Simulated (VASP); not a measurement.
# CoPtO2 (R-3m) in VASP: relaxation of cell and atoms with PBE

Aim: the relaxation of cell and atoms of CoPtO2 with PBE.

Program: VASP 6.6.1. These are calculated values, not measurements. Logs are shortened: lines on timing, memory, paths and dates and some standing lists are left out, and cuts for length are marked.

## 1. The cell of the first run

Symmetry: R-3m, No. 166, trigonal system. Conventional cell: a = 2.825 Å, b = 2.825 Å, c = 17.818 Å, α = 90.00°, β = 90.00°, γ = 120.00°. Within 2.5 Å of Co (site symmetry -3m) lie 6 O at 1.90 Å. Within 2.6 Å of Pt (site symmetry -3m) lie 2 O at 2.00 Å. O (site symmetry 3m) has 3 Co at 1.90 Å and 1 Pt at 2.00 Å and 3 O at 2.53 Å within 2.6 Å.

## 2. Relaxation of cell and atoms, PBE

INCAR

```
ALGO = Normal ; EDIFF = 1E-6
EDIFFG = -0.002 ; ENCUT = 600
GGA = PE ; IBRION = 2
ISIF = 3 ; ISMEAR = 0
LASPH = T ; LCHARG = F
LREAL = F ; LWAVE = F
NELM = 100 ; NSW = 100
PREC = Accurate ; SIGMA = 0.1
```

KPOINTS

```
k-points
0
Gamma
  18 18 18
```

POSCAR

```
CoPtO2
1.0
    1.4122699170      0.8153744170      5.9393891090
   -1.4122699170      0.8153744170      5.9393891090
    0.0000000000     -1.6307488340      5.9393891090
Co Pt O
1 1 2
Direct
    0.5000000000      0.5000000000      0.5000000000
    0.0000000000      0.0000000000      0.0000000000
    0.8877559700      0.8877559700      0.8877559700
    0.1122440300      0.1122440300      0.1122440300
```

Potentials or basis: VASP PAW PBE potentials, release 64 (Co, Pt, O).

Launch:

```sh
$ cat potpaw_PBE.64/Co/POTCAR potpaw_PBE.64/Pt/POTCAR potpaw_PBE.64/O/POTCAR > POTCAR
$ mpirun -np 1 vasp_std > vasp.out
```

OUTCAR:

```text
EDIFF = 1E-6
   EDIFFG = -0.002
   ENCUT = 600
   GGA = PE
   IBRION = 2
   ISIF = 3
   ISMEAR = 0
   LASPH = T
   LREAL = F
   NELM = 100
   NSW = 100
   PREC = Accurate

 ion  position               nearest neighbor table
   1  0.500  0.500  0.500-   4 1.90   4 1.90   3 1.90   3 1.90   4 1.90   3 1.90
   2  0.000  0.000  0.000-   3 2.00   4 2.00
   3  0.888  0.888  0.888-   1 1.90   1 1.90   1 1.90   2 2.00
   4  0.112  0.112  0.112-   1 1.90   1 1.90   1 1.90   2 2.00

  LATTYP: Found a trigonal (rhomboedric) cell.
 ALAT       =     6.1591951379
 COS(alpha) =     0.8948480128

  Lattice vectors:

 A1 = (   1.4122699170,   0.8153744170,   5.9393891090)
 A2 = (  -1.4122699170,   0.8153744170,   5.9393891090)
 A3 = (   0.0000000000,  -1.6307488340,   5.9393891090)

Analysis of symmetry for initial positions (statically):
=====================================================================
 Subroutine PRICEL returns:
 Original cell was already a primitive cell.

 Routine SETGRP: Setting up the symmetry group for a
 trigonal (rhombohedral) supercell.

 Subroutine GETGRP returns: Found 12 space group operations
 (whereof 12 operations were pure point group operations)
 out of a pool of 12 trial point group operations.

The static configuration has the point symmetry D_3d.

Analysis of symmetry for dynamics (positions and initial velocities):
=====================================================================
 Subroutine PRICEL returns:
 Original cell was already a primitive cell.

 Routine SETGRP: Setting up the symmetry group for a
 trigonal (rhombohedral) supercell.

 Subroutine GETGRP returns: Found 12 space group operations
 (whereof 12 operations were pure point group operations)
 out of a pool of 12 trial point group operations.

The dynamic configuration has the point symmetry D_3d.

 Subroutine INISYM returns: Found 12 space group operations
 (whereof 12 operations are pure point group operations),
 and found     1 'primitive' translations

----------------------------------------------------------------------------------------

                                     Primitive cell

  volume of cell :      41.0363

  direct lattice vectors                    reciprocal lattice vectors
     1.412269917  0.815374417  5.939389109     0.354039971  0.204405072  0.056122495
    -1.412269917  0.815374417  5.939389109    -0.354039971  0.204405072  0.056122495
     0.000000000 -1.630748834  5.939389109     0.000000000 -0.408810145  0.056122495

  length of vectors
     6.159195138  6.159195138  6.159195138     0.412644482  0.412644482  0.412644482

  position of ions in fractional coordinates (direct lattice)
     0.500000000  0.500000000  0.500000000
     0.000000000  0.000000000  0.000000000
     0.887755970  0.887755970  0.887755970
     0.112244030  0.112244030  0.112244030

  ion indices of the primitive-cell ions
   primitive index   ion index
                 1           1
                 2           2
                 3           3
                 4           4

----------------------------------------------------------------------------------------

 KPOINTS: k-points

Automatic generation of k-mesh.
 Grid dimensions read from file:
 generate k-points for:   18   18   18

 Generating k-lattice:

  Cartesian coordinates                     Fractional coordinates (reciprocal lattice)
     0.019668887  0.011355837  0.003117916     0.055555556  0.000000000  0.000000000
    -0.019668887  0.011355837  0.003117916     0.000000000  0.055555556  0.000000000
     0.000000000 -0.022711675  0.003117916     0.000000000  0.000000000  0.055555556

  Length of vectors
     0.022924693  0.022924693  0.022924693

  Shift w.r.t. Gamma in fractional coordinates (k-lattice)
     0.000000000  0.000000000  0.000000000

 Subroutine IBZKPT returns following result:
 ===========================================

 Found    580 irreducible k-points:

 Following reciprocal coordinates:
            Coordinates               Weight
  0.000000  0.000000  0.000000      1.000000
  0.055556 -0.000000 -0.000000      6.000000
  0.111111 -0.000000 -0.000000      6.000000
  0.166667 -0.000000 -0.000000      6.000000
  0.222222 -0.000000 -0.000000      6.000000
  0.277778 -0.000000  0.000000      6.000000
[... 16 lines left out ...]
 -0.277778  0.055556 -0.000000     12.000000
 -0.222222  0.055556  0.000000     12.000000
 [... further k-points ...]
   k-points           NKPTS =    580   k-points in BZ     NKDIM =    580   number of bands    NBANDS=     19
   number of dos      NEDOS =    301   number of ions     NIONS =      4
   total plane-waves  NPLWV = 125000
   dimension x,y,z NGX =    50 NGY =   50 NGZ =   50
   dimension x,y,z NGXF=   100 NGYF=  100 NGZF=  100
   ions per type =               1   1   2
   NGX,Y,Z   is equivalent  to a cutoff of  13.50, 13.50, 13.50 a.u.
   NGXF,Y,Z  is equivalent  to a cutoff of  26.99, 26.99, 26.99 a.u.
 SYSTEM =  unknown system
   PREC   = accura    normal or accurate (medium, high low for compatibility)
   ISTART =      0    job   : 0-new  1-cont  2-samecut
   ICHARG =      2    charge: 1-file 2-atom 10-const
   ISPIN  =      1    spin polarized calculation?
   LNONCOLLINEAR =      F non collinear calculations
   LSORBIT =      F    spin-orbit coupling
   LASPH  =      T    aspherical Exc in radial PAW
   ENCUT  =  600.0 eV  44.10 Ry    6.64 a.u.  12.30 12.30 12.30*2*pi/ulx,y,z
   NELM   =    100;   NELMIN=  2; NELMDL= -5     # of ELM steps
   EDIFF  = 0.1E-05   stopping-criterion for ELM
   LREAL  =      F    real-space projection
   EDIFFG = -.2E-02   stopping-criterion for IOM
   NSW    =    100    number of steps for IOM
   IBRION =      2    ionic relax: 0-MD 1-quasi-New 2-CG
   NFREE  =      1    steps in history (QN), initial steepest desc. (CG)
   ISIF   =      3    stress and relaxation
   ISYM   =      2    0-nonsym 1-usesym 2-fastsym
   POTIM  = 0.5000    time-step for ionic-motion
   TEBEG  =    0.0;   TEEND  =   0.0 temperature during run
   PSTRESS=    0.0 pullay stress
   NELECT =      31.0000    total number of electrons
   NUPDOWN=      -1.0000    fix difference up-down
   EMIN   =  10.00;   EMAX   =-10.00  energy-range for DOS
   EFERMI =   0.00;   METHOD = LEGACY
   ISMEAR =     0;   SIGMA  =   0.10  broadening in eV -4-tet -1-fermi 0-gaus
   EFERMI_NEDOS =   21; number of points for ismear=-14 and -15
   IALGO  =     38    algorithm
   IMIX   =      4    mixing-type and parameters
     AMIX     =   0.40;   BMIX     =  1.00
     AMIX_MAG =   1.60;   BMIX_MAG =  1.00
  volume/ion in A,a.u.               =      10.26        69.23
  Fermi-wavevector in a.u.,A,eV,Ry     =   1.490983  2.817550 30.246177  2.223031
  Thomas-Fermi vector in A             =   2.603696
   LORBIT       =      0    0 simple, 1 ext, 2 COOP (PROOUT), +10 PAW based schemes
   GGA     = PE    functional components
   LHFCALC =     F    Hartree Fock is set to
   AEXX    =    0.0000 exact exchange contribution
   IVDW    =     0    specifies the selected vdW correction
   LEPSILON=     F    determine dielectric tensor
   LRPA    =     F    only Hartree local field effects (RPA)
 conjugate gradient relaxation of ions
 non-spin polarized calculation
 Gauss-broadening in eV      SIGMA  =   0.10
  energy-cutoff  :      600.00
  volume of cell :       41.04
 maximum number of plane-waves:      1403
 NGX is ok and might be reduce to    50
   NGX = 25   NGY = 25   NGZ = 25

--------------------------------------- Ionic step        1  -------------------------------------------

 number of electron      30.9999997 magnetization

 Free energy of the ion-electron system (eV)
  ---------------------------------------------------
  ext. energy  EPLUGINS =         0.00000000
  ---------------------------------------------------
  free energy    TOTEN  =       -26.43982380 eV

  energy without entropy =      -26.43645797  energy(sigma->0) =      -26.43814088

------------------------ aborting loop because EDIFF is reached ----------------------------------------

  FORCE on cell =-STRESS in cart. coord.  units (eV):
  Direction    XX          YY          ZZ          XY          YZ          ZX
  --------------------------------------------------------------------------------------
  -------------------------------------------------------------------------------------
  Total        1.5503384      1.5503384      1.4557695      0.0000000     -0.0000000      0.0000000
  in kB       60.5298041     60.5298041     56.8375553      0.0000000     -0.0000000      0.0000000
  external PRESSURE =      59.2990545 kB  Pullay stress =       0.0000000 kB
[... 95 lines left out ...]
  FREE ENERGIE OF THE ION-ELECTRON SYSTEM (eV)
  ---------------------------------------------------
  free  energy   TOTEN  =       -26.4572447851 eV

  energy  without entropy=      -26.4534789057  energy(sigma->0) =      -26.45536185

[... ionic steps 4 to 9 ...]

--------------------------------------- Ionic step       10  -------------------------------------------

 number of electron      30.9999999 magnetization

------------------------ aborting loop because EDIFF is reached ----------------------------------------

  FORCE on cell =-STRESS in cart. coord.  units (eV):
  Direction    XX          YY          ZZ          XY          YZ          ZX
  --------------------------------------------------------------------------------------
  -------------------------------------------------------------------------------------
  Total        0.0513406      0.0513406      0.0728052      0.0000000      0.0000000      0.0000000
  in kB        1.9583321      1.9583321      2.7770781      0.0000000      0.0000000      0.0000000
  external PRESSURE =       2.2312474 kB  Pullay stress =       0.0000000 kB
[... 61 lines left out ...]
  energy  without entropy=      -26.4543790938  energy(sigma->0) =      -26.45620073

--------------------------------------- Ionic step       12  -------------------------------------------

 number of electron      30.9999999 magnetization

 Free energy of the ion-electron system (eV)
  ---------------------------------------------------
  ext. energy  EPLUGINS =         0.00000000
  ---------------------------------------------------
  free energy    TOTEN  =       -26.45802323 eV

  energy without entropy =      -26.45438474  energy(sigma->0) =      -26.45620398

 E-fermi :   8.3128     XC(G=0): -12.5411

 val. band max:        8.2754761571   @ k =  -0.3333   0.5000   0.2778
 cond. band min:       8.3674655287   @ k =  -0.2778  -0.2778   0.2222
 fundamental gap:      0.0919893716
 Fermi energy:         8.3127526271

 k-point     1 :       0.0000    0.0000    0.0000
  band No.  band energies     occupation
      1     -13.0394      2.00000
      2     -11.2053      2.00000
      3      -1.0822      2.00000
      4       1.5433      2.00000
      5       1.9778      2.00000
      6       1.9778      2.00000
[... 11 lines left out ...]
     18      10.1387      0.00000
     19      11.0408      0.00000
[... 489 lines left out ...]
      3      -0.3561      2.00000
      4       0.9297      2.00000
      5       2.1566      2.00000
      6       2.3658      2.00000
[... 11 lines left out ...]
     18       9.7029      0.00000
     19      11.6317      0.00000

 [... further k-points ...]
[... 5 lines left out ...]
  --------------------------------------------------------------------------------------
  -------------------------------------------------------------------------------------
  Total       -0.0059044     -0.0059044     -0.0075308      0.0000000     -0.0000000     -0.0000000
  in kB       -0.2250088     -0.2250088     -0.2869917      0.0000000     -0.0000000     -0.0000000
  external PRESSURE =      -0.2456698 kB  Pullay stress =       0.0000000 kB
[... 19 lines left out ...]
  FREE ENERGIE OF THE ION-ELECTRON SYSTEM (eV)
  ---------------------------------------------------
  free  energy   TOTEN  =       -26.4580232253 eV

  energy  without entropy=      -26.4543847411  energy(sigma->0) =      -26.45620398

 reached required accuracy - stopping structural energy minimisation
```

It took 2.5 h on 1 thread of Intel Xeon Platinum 8488C (Sapphire Rapids), shared host; peak memory 0.9 GiB.

Results:

```yaml
Free_energy: -26.4580 eV
Relaxed_volume: 10.51 Å³/atom
Relaxed_cell: a = 6.188 Å, b = 6.188 Å, c = 6.188 Å, α = 26.65°, β = 26.65°, γ = 26.65°
Space_group_after_relaxing_to_0.1_Å: R-3m (No. 166)
Energy_gained_by_relaxing: 4.5 meV/atom
Ionic_steps: 12
Pressure_after_relaxing: 0.0 GPa
Band_gap_on_the_k_mesh: zero (an odd number of electrons rules out a gap without spin polarisation)
```

Step by step:
```tsv
step	energy change (eV)	largest force (eV/Å)	pressure (GPa)	volume (Å³)
1	0.0000	0.0936	5.93	41.04
2	0.0130	0.1205	-6.96	43.33
3	-0.0174	0.0046	-0.02	42.00
4	-0.0181	0.0621	0.04	42.03
5	-0.0181	0.0540	0.04	42.03
6	-0.0182	0.0022	0.02	42.04
7	-0.0182	0.0008	0.06	42.05
8	-0.0182	0.0040	-0.06	42.05
9	-0.0182	0.0009	-0.13	42.05
10	-0.0182	0.0137	0.22	42.00
11	-0.0182	0.0034	0.09	42.04
12	-0.0182	0.0017	-0.02	42.04
```

Final structure:
```
Co Pt O
1.0
     1.42637    0.82351    5.96528
    -1.42637    0.82351    5.96528
     0.00000   -1.64702    5.96528
Co Pt O
1 1 2
Direct
  0.50000 0.50000 0.50000
  0.00000 0.00000 0.00000
  0.88772 0.88772 0.88772
  0.11228 0.11228 0.11228
```

Caveat: spin-orbit coupling is left out, which moves the levels of the heavy elements; an odd number of electrons without spin polarisation forces a metal; a magnetic or distorted state may lie lower; the run has no spin polarisation; semilocal functionals often make such compounds metallic where correlation or magnetic order opens a gap, which also shifts bond lengths. With open d or f shells a metallic result of PBE can be an artefact of self-interaction; +U or a hybrid may open a gap.
